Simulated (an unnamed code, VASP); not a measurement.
Two plane-wave programs on Ga2PdS3

Contents of INCAR:

```
SYSTEM = Ga2PdS3
PREC     = Accurate       ! precision mode
ENCUT    = 520            ! plane-wave cutoff, eV
EDIFF    = 1E-6           ! SCF threshold, eV
ISMEAR   = 0              ! smearing method
SIGMA    = 0.1            ! smearing width, eV
LREAL    = .False.        ! projectors in reciprocal space
LASPH    = .True.         ! aspherical terms in the spheres
NELM     = 150            ! most SCF steps
ALGO     = Normal         ! electronic algorithm
ISIF     = 2              ! what is computed and relaxed
LWAVE    = .False.        ! write WAVECAR
LCHARG   = .False.        ! write CHGCAR
ISPIN    = 2              ! spin polarisation
MAGMOM   = 0 0 1 0 0 0    ! initial moments
LORBIT   = 11             ! projections on sites
LMAXMIX  = 4              ! l up to which the mixer works
GGA      = PE             ! functional
NBANDS   = 40             ! bands
```

KPOINTS

```
regular mesh
0
Gamma
  6 6 2
  0 0 0
```

Contents of POSCAR:

```
Ga2PdS3
1.0
    4.8081847600      0.0000000000      0.0000000000
   -2.4040923800      4.1640101400      0.0000000000
    0.0000000000      0.0000000000      7.5253344400
Ga Pd S
2 1 3
Direct
    0.0000000000      0.0000000000      0.9761848400
    0.0000000000      0.0000000000      0.2133704300
    0.0000000000      0.0000000000      0.5404145500
    0.5000000000      0.0000000000      0.1411954100
    0.0000000000      0.5000000000      0.1411954100
    0.5000000000      0.5000000000      0.1411954100
```

Input for the unnamed code:

```yaml
crystal:
  lattice:
    - [4.80818476, 0.0, 0.0]
    - [-2.40409238, 4.16401014, 0.0]
    - [0.0, 0.0, 7.52533444]
  atoms:
    - { symbol: Ga, position: [0.0, 0.0, 0.97618484] }
    - { symbol: Ga, position: [0.0, 0.0, 0.21337043] }
    - { symbol: Pd, position: [0.0, 0.0, 0.54041455], spin: 1.0 }
    - { symbol: S, position: [0.5, 0.0, 0.14119541] }
    - { symbol: S, position: [0.0, 0.5, 0.14119541] }
    - { symbol: S, position: [0.5, 0.5, 0.14119541] }
basis:
  ecutwfc: 420
kpoints:
  mp_grid: { grid: [6, 6, 2] }
hamiltonian:
  xc: pbe
scf:
  occupations: { method: gaussian, width: 0.1 }
  lower_state_search: "off"
output:
  forces: true
  stress: true
  eigenvalues: true
  populations: true
magnetization:
  spin_polarized: true
```

Alike in both runs: task single point; functional PBE; k mesh 6 × 6 × 2; occupations gaussian, width 0.1 eV; collinear spin.

```csv
,VASP,unnamed code
version,VASP 6.6.1,unnamed code
potentials or method,"VASP PAW PBE potentials, release 64 (Ga_d, Pd, S)","scalar-relativistic, plane waves, PAW"
plane-wave cutoff (eV),520,420
valence electrons in the cell,54,62
```

The unnamed code gave:

* gap on the k mesh at the Fermi level (eV): none
* pressure (GPa): 22.0
* traceless stress, the component that is largest in VASP (GPa): 8.10
* rms of the force components (eV/Å): 6.349
* net moment per atom (μB): 0.00

Task: Estimate VASP's values.

Result: gap on the k mesh at the Fermi level (eV): none; pressure (GPa): 22.9; traceless stress, the component that is largest in VASP (GPa): 9.75; rms of the force components (eV/Å): 6.767; net moment per atom (μB): 0.00.

Atom by atom the forces differ by 0.418 eV/Å (rms over components). A gap of «none» marks a metal or a gap that the smearing closes. VASP's potentials hold 54 valence electrons a cell and the unnamed code's 62, so a difference there can come from the potentials and not from the codes. The unnamed code's warnings: seeded moment not kept.

The k mesh is coarse, so the values compare programs but aren't converged.

Cost of the runs:

- unnamed code: 26 s of wall time on 1 thread of an Intel Xeon Platinum 8488C (Sapphire Rapids), started by `dft run input.yaml --threads 1 --pin off --max-ram 2560MiB --backend cpu --events-out ev --progress --plain --runs-dir out`.

Each time is that of a single run on a shared host, so it is rough. A time includes anything else that the run computed. The unnamed code was a development build. These times show the scale of the cost.
